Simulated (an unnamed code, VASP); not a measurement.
One calculation of Sn3PdO8, two programs

Contents of INCAR:

```
PREC     = Accurate       # precision mode
ENCUT    = 520            # plane-wave cutoff, eV
EDIFF    = 1E-7           # SCF threshold, eV
ISMEAR   = 0              # smearing method
SIGMA    = 0.05           # smearing width, eV
LREAL    = False          # projectors in reciprocal space
LASPH    = True           # aspherical terms in the spheres
NELM     = 150            # most SCF steps
ALGO     = Normal         # electronic algorithm
ISIF     = 2              # what is computed and relaxed
LWAVE    = False          # write WAVECAR
LCHARG   = False          # write CHGCAR
ISPIN    = 2              # spin polarisation
MAGMOM   = 4 0 0 0 0 0 0 0 0 0 0 0 # initial moments
LORBIT   = 11             # projections on sites
LMAXMIX  = 4              # l up to which the mixer works
LDAU     = True           # DFT+U
LDAUTYPE = 2            
LDAUL    = 2 -1 -1        # shell
LDAUU    = 2 0 0          # U, eV
LDAUJ    = 0 0 0        
LDAUPRINT= 1            
GGA      = PS             # functional
NBANDS   = 66             # bands
```

File KPOINTS:

```
regular mesh
0
Gamma
  4 4 3
```

File POSCAR:

```
Sn3PdO8
1.0
    4.7373500000      0.0000000000      0.0000000000
    0.0000000000      4.7373500000      0.0000000000
    0.0000000000      0.0000000000      6.3728000000
Pd Sn O
1 3 8
Direct
    0.0000000000      0.0000000000      1.0000000000
    0.0000000000      0.0000000000      0.5000000000
    0.5000000000      0.5000000000      0.2463965786
    0.5000000000      0.5000000000      0.7536034214
    0.3002803001      0.3002803001      1.0000000000
    0.3083640033      0.3083640033      0.5000000000
    0.1897046375      0.8102953625      0.2440860549
    0.1897046375      0.8102953625      0.7559139451
    0.6997196999      0.6997196999      1.0000000000
    0.6916359967      0.6916359967      0.5000000000
    0.8102953625      0.1897046375      0.2440860549
    0.8102953625      0.1897046375      0.7559139451
```

Input for the unnamed code:

```yaml
crystal:
  lattice:
    - [4.73735, 0.0, 0.0]
    - [0.0, 4.73735, 0.0]
    - [0.0, 0.0, 6.3728]
  atoms:
    - { symbol: Pd, position: [0.0, 0.0, 1.0], spin: 4.0 }
    - { symbol: Sn, position: [0.0, 0.0, 0.5] }
    - { symbol: Sn, position: [0.5, 0.5, 0.2463965786] }
    - { symbol: Sn, position: [0.5, 0.5, 0.7536034214] }
    - { symbol: O, position: [0.3002803001, 0.3002803001, 1.0] }
    - { symbol: O, position: [0.3083640033, 0.3083640033, 0.5] }
    - { symbol: O, position: [0.1897046375, 0.8102953625, 0.2440860549] }
    - { symbol: O, position: [0.1897046375, 0.8102953625, 0.7559139451] }
    - { symbol: O, position: [0.6997196999, 0.6997196999, 1.0] }
    - { symbol: O, position: [0.6916359967, 0.6916359967, 0.5] }
    - { symbol: O, position: [0.8102953625, 0.1897046375, 0.2440860549] }
    - { symbol: O, position: [0.8102953625, 0.1897046375, 0.7559139451] }
basis:
  ecutwfc: 420
  ecutrho_ratio: 4
kpoints:
  mp_grid: { grid: [4, 4, 3] }
hamiltonian:
  xc: pbesol
  hubbard: { sites: [{ site: 0, l: d, u_eff: 2.0 }] }
scf:
  occupations: { method: gaussian, width: 0.05 }
  lower_state_search: "off"
  max_iter: 150
output:
  forces: true
  stress: true
  eigenvalues: true
  populations: true
  hubbard: { sites: [{ site: 0, l: d }] }
magnetization:
  spin_polarized: true
```

Alike in both runs: task single point; functional PBEsol; k mesh 4 × 4 × 3; occupations gaussian, width 0.05 eV; collinear spin; Hubbard terms Pd d U = 2.0 eV.

|  | VASP | unnamed code |
| --- | --- | --- |
| version | VASP 6.6.1 | unnamed code |
| potentials or method | VASP PAW PBE potentials, release 64 (Pd, Sn_d, O) | scalar-relativistic, plane waves, PAW |
| plane-wave cutoff (eV) | 520 | 420 |
| valence electrons in the cell | 100 | 108 |

```tsv
	VASP	unnamed code	unnamed code less VASP
gap on the k mesh at the Fermi level (eV)	0.59	0.62	+0.022
least direct gap on the mesh (eV)	0.61	0.63	+0.023
pressure (GPa)	-2.5	-2.2	+0.27
traceless stress, the component that is largest in VASP (GPa)	-1.00	-0.90	+0.100
rms of the force components (eV/Å)	0.084	0.003	-0.0819
net moment per atom (μB)	0.00	0.00	0.000
```

VASP's potentials were made for PBE, not for PBEsol. The programs project onto different local orbitals, so the same U acts differently, and such runs can settle in different states. Atom by atom the forces differ by 0.084 eV/Å (rms over components). VASP's potentials hold 100 valence electrons a cell and the unnamed code's 108, so a difference there can come from the potentials and not from the codes. The unnamed code's warnings: seeded moment not kept.

How long it took:

- unnamed code: 5 s of wall time on 8 threads of an Arm Neoverse V2, started by `dft run input.yaml --threads 8 --pin off --max-ram 16384MiB --backend cpu --events-out ev --progress --plain --runs-dir out`.

Each time is that of a single run on a shared host, so it is rough. A time includes anything else that the run computed. The unnamed code was a development build.
